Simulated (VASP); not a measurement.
The system is Mg7Se.

```
Mg Se
1.0
    -3.46862    3.46862    3.66222
     3.46862   -3.46862    3.66222
     3.46862    3.46862   -3.66222
Mg Se
7 1
Direct
  0.50000 0.50000 0.50000
  0.00000 0.00000 0.50000
  0.50000 0.00000 0.00000
  0.00000 0.50000 0.00000
  0.50000 0.00000 0.50000
  0.00000 0.50000 0.50000
  0.50000 0.50000 0.00000
  0.00000 0.00000 0.00000
```

The cell was generated, and may not be a known phase.

| Quantity | Value |
| --- | --- |
| Program | VASP 6.6.1 |
| Task | relaxation of cell and atoms |
| Functional | PBE |
| Potentials or basis | VASP PAW PBE potentials, release 64 (Mg, Se) |
| Cutoff | 600 eV |
| k mesh | 3 × 3 × 3 |
| Occupations | gaussian, width 0.2 eV |
| Spin | no spin polarisation |

At the start: pressure 0.8 GPa; volume 22.03 Å³/atom.

Problem. Where does the relaxation end?

Solution. Over 11 steps the energy falls by 61.3 meV/atom and the volume is 22.40 Å³/atom (+1.7 %); space group I4/mmm (No. 139, to 0.1 Å) before and after.

Step by step:
| step | energy change (eV) | largest force (eV/Å) | pressure (GPa) | volume (Å³) |
| --- | --- | --- | --- | --- |
| 1 | 0.0000 | 0.0000 | 0.80 | 176.25 |
| 2 | -0.0409 | 0.0000 | 0.18 | 179.04 |
| 3 | -0.1160 | 0.0000 | -1.44 | 187.43 |
| 4 | -0.1224 | 0.0000 | -2.10 | 191.30 |
| 5 | -0.1391 | 0.0000 | -2.15 | 191.58 |
| 6 | -0.1860 | 0.0000 | -2.32 | 192.36 |
| 7 | -0.2678 | 0.0000 | -2.62 | 193.64 |
| 8 | -0.3371 | 0.0000 | -2.82 | 195.15 |
| 9 | -0.4329 | 0.0000 | -1.87 | 188.68 |
| 10 | -0.4890 | 0.0000 | -0.43 | 180.66 |
| 11 | -0.4902 | 0.0000 | -0.13 | 179.21 |

Final structure:
```xyz
8
Lattice="-3.1345 3.1345 4.5600 3.1345 -3.1345 4.5600 3.1345 3.1345 -4.5600" Properties=species:S:1:pos:R:3 pbc="T T T"
Mg    1.5672    1.5672    2.2800
Mg    1.5672    1.5672   -2.2800
Mg   -1.5672    1.5672    2.2800
Mg    1.5672   -1.5672    2.2800
Mg    0.0000    3.1345    0.0000
Mg    3.1345    0.0000    0.0000
Mg    0.0000    0.0000    4.5600
Se    0.0000    0.0000    0.0000
```

Caveat: the k points lie up to 0.41 Å⁻¹ apart in the final cell, too coarse for converged energies and pressures of a metal.

Cost: the PBE cell relaxation behind this (8 atoms in its input) took 10 min on one MPI rank of Intel Xeon (Emerald Rapids). Launch command: `mpirun -np 1 vasp_std > vasp.out`. The host was shared, so the time is rough.
